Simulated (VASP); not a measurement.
Set up this calculation in VASP 6.6.1, as the native input.

```
Task                   : single point
Functional             : r2SCAN
Potentials or basis    : VASP PAW PBE potentials, release 64 (N_h)
Cutoff                 : 1460 eV
k mesh                 : 3 × 3 × 2
Occupations            : gaussian, width 0.01 eV
Spin                   : no spin polarisation
Dipole correction      : no
Further INCAR settings : ALGO = Normal; EDIFF = 1e-06; NBANDS = 18
```

N:

```xyz
4
Lattice="4.0841 0.0000 0.0000 0.0000 4.0841 0.0000 0.0000 0.0000 5.3459" Properties=species:S:1:pos:R:3 pbc="T T T"
N     3.6931    3.6931    0.0000
N     2.4330    1.6511    2.6730
N     0.3909    0.3909    0.0000
N     1.6511    2.4330    2.6997
```

These files were run (other wordings do the same):

POSCAR

```
N
1.0
    4.0840620000      0.0000000000      0.0000000000
    0.0000000000      4.0840620000      0.0000000000
    0.0000000000      0.0000000000      5.3459130000
N
4
Direct
    0.9042750000      0.9042750000      0.0000000000
    0.5957250000      0.4042750000      0.5000000000
    0.0957250000      0.0957250000      0.0000000000
    0.4042750000      0.5957250000      0.5050000000
```

INCAR.step1

```
PREC = Accurate
ENCUT = 1460
ISMEAR = 0
SIGMA = 0.01
LREAL = False
LASPH = True
NELM = 120
NBANDS = 18
GGA = PE
ALGO = Normal
EDIFF = 1E-5
LWAVE = True
LCHARG = False
GGA_COMPAT = False
```

INCAR.step2

```
PREC = Accurate
ENCUT = 1460
EDIFF = 1E-6
ISMEAR = 0
SIGMA = 0.01
LREAL = False
LASPH = True
NELM = 120
ALGO = Normal
ISIF = 2
LWAVE = False
LCHARG = True
METAGGA = R2SCAN
LMIXTAU = True
LELF = True
LVHAR = True
NBANDS = 18
ISTART = 1
GGA_COMPAT = False
```

KPOINTS

```
regular mesh
0
Gamma
  3 3 2
```

Potentials or basis: VASP PAW PBE potentials, release 64 (N_h).

Command:

```console
$ cat potpaw_PBE.64/N_h/POTCAR > POTCAR
$ cp INCAR.step1 INCAR
$ mpirun -np 1 vasp_std > vasp.out
$ cp INCAR.step2 INCAR
$ mpirun -np 1 vasp_std > vasp.out
```

It gave:

```json
{
 "Pressure": "-2.5 GPa",
 "Largest force": "1.905 eV/Å",
 "Band gap on the k mesh": "7.66 eV (least direct gap 7.81 eV)"
}
```

Caveat: the k points lie up to 0.59 Å⁻¹ apart; the PAW data sets were made with another functional, which shifts forces and pressure a little.

Run time: 2.3 min on 1 thread of Intel(R) Xeon(R) 6975P-C (Granite Rapids), on a shared host, peak memory 0.5 GiB.
